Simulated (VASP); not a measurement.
Runs of VASP 6.6.1 on GaP. The structure is that of space group F-43m (No. 216), or close to it. The cells are those of the table. 

| cell | gap on the mesh (eV) | pressure (GPa) | largest force (eV/Å) |
| --- | --- | --- | --- |
| a = 3.854, b = 3.854, c = 3.864 Å, angles 59.9, 59.9, 59.8°, 2 atoms | 1.89 | 0.0 | 0.04 |
| a = 3.854, b = 3.854, c = 3.835 Å, angles 60.2, 60.2, 60.3°, 2 atoms | 1.87 | 0.0 | 0.07 |
| a = 3.854, b = 3.854, c = 3.878 Å, angles 59.8, 59.8, 59.6°, 2 atoms | 1.86 | 0.0 | 0.09 |
| a = 3.854, b = 3.854, c = 3.859 Å, angles 60.0°, 2 atoms | (a) | 0.0 | 0.02 |
| a = 3.854, b = 3.854, c = 3.883 Å, angles 59.8, 59.8, 59.5°, 2 atoms | 1.84 | 0.0 | 0.11 |
| a = 3.854, b = 3.854, c = 3.869 Å, angles 59.9, 59.9, 59.8°, 2 atoms | 1.89 | 0.0 | 0.05 |
| a = 3.854, b = 3.854, c = 3.816 Å, angles 60.3, 60.3, 60.7°, 2 atoms | (b) | 0.0 | 0.15 |
| a = 3.854, b = 3.854, c = 3.888 Å, angles 59.7, 59.7, 59.4°, 2 atoms | 1.83 | 0.0 | 0.13 |

Alike in all rows: task single point; level r2SCAN; potentials or basis VASP PAW PBE potentials, release 64 (Ga_d, P); no spin polarisation; k mesh 8 × 8 × 8; cutoff (eV) 520; smearing gaussian 0.05 eV.

**Question.** Fill in the values left out.

**Answer.** (a) 1.90; (b) 1.81.

Caveats: the PAW data sets were made with another functional, which shifts forces and pressure a little.

A k mesh can miss the band edges, and the runs leave out spin-orbit coupling on Ga.

Cost: 8 timed runs behind this (r2SCAN single point; inputs of 2 atoms) took 2.1 to 2.8 min of wall time each (median 2.2 min), on one MPI rank of Intel Xeon 6975P-C (Granite Rapids). Launch command: `mpirun -np 1 vasp_std > vasp.out`. The hosts were shared, so the times are rough.
